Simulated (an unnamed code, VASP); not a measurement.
# Ca3Si2N in VASP and in the unnamed code

File INCAR:

```
ALGO = Normal ; EDIFF = 1E-7
EDIFFG = -0.04 ; ENCUT = 600
GGA = PE ; IBRION = 2
ISIF = 3 ; ISMEAR = 0
LASPH = True ; LCHARG = False
LREAL = False ; LWAVE = False
NELM = 100 ; NSW = 90
PREC = Accurate ; SIGMA = 0.1
```

File KPOINTS:

```
k-points
0
Gamma
  6 6 2
```

The input POSCAR:

```
Ca3Si2N
1.0
    3.6899920100      0.0000000000      0.0000000000
    0.0000000000      3.6899920100      0.0000000000
    0.0000000000      0.0000000000      8.1291280400
Ca Si N
3 2 1
Direct
    0.5000000000      0.5000000000      0.0000000000
    0.0000000000      0.5000000000      0.3786259900
    0.5000000000      0.0000000000      0.6213740100
    0.0000000000      0.5000000000      0.7376120100
    0.5000000000      0.0000000000      0.2623879900
    0.0000000000      0.0000000000      0.0000000000
```

Input for the unnamed code:

```yaml
crystal:
  lattice:
    - [3.68999201, 0.0, 0.0]
    - [0.0, 3.68999201, 0.0]
    - [0.0, 0.0, 8.12912804]
  atoms:
    - { symbol: Ca, position: [0.5, 0.5, 0.0] }
    - { symbol: Ca, position: [0.0, 0.5, 0.37862599] }
    - { symbol: Ca, position: [0.5, 0.0, 0.62137401] }
    - { symbol: Si, position: [0.0, 0.5, 0.73761201] }
    - { symbol: Si, position: [0.5, 0.0, 0.26238799] }
    - { symbol: "N", position: [0.0, 0.0, 0.0] }
basis:
  ecutwfc: 420
kpoints:
  mp_grid: { grid: [6, 6, 2] }
hamiltonian:
  xc: pbe
scf:
  occupations: { method: gaussian, width: 0.1 }
  lower_state_search: "off"
output:
  forces: true
  stress: true
  eigenvalues: true
relax:
  adjacent_minimum: "off"
  f_tol: 0.04
  max_steps: 70
  cell: { stress_tol: 0.4 }
```

Change from the starting cell: species swapped into the Zr2CuSb3 type (P-4m2, No. 115).

Alike in both runs: task relaxation of cell and atoms; functional PBE; k mesh 6 × 6 × 2; occupations gaussian, width 0.1 eV; no spin polarisation.

```csv
,VASP,unnamed code
version,VASP 6.6.1,unnamed code
potentials or method,"VASP PAW PBE potentials, release 64 (Ca_sv, Si, N), cutoff 600 eV","scalar-relativistic, plane waves, PAW"
valence electrons in the cell,43,43
```

|  | VASP | unnamed code | unnamed code less VASP |
| --- | --- | --- | --- |
| gap on the k mesh at the Fermi level, each at its own relaxed structure (eV) | none | none | - |
| relaxed volume (Å³/atom) | 22.40 | 22.40 | +0.001 |
| relaxed cell length with the largest relative difference (Å) | 8.759 | 8.778 | +0.0187 |

A gap of «none» marks a metal or a gap that the smearing closes.

The k mesh is coarse, so the values compare programs but aren't converged. Noted on VASP's run: the volume moved by over 15 %.

Time and hardware:

- unnamed code: 87 s of wall time on 1 thread of an Intel Xeon at 2.5 GHz (Skylake/Cascade Lake), started by `dft run input.yaml --threads 1 --pin off --max-ram 2560MiB --backend cpu --events-out ev --progress --plain --runs-dir out`.

Each time is that of a single run on a shared host, so it is rough. The unnamed code's time covers its whole relaxation, of 7 steps. The unnamed code was a development build.
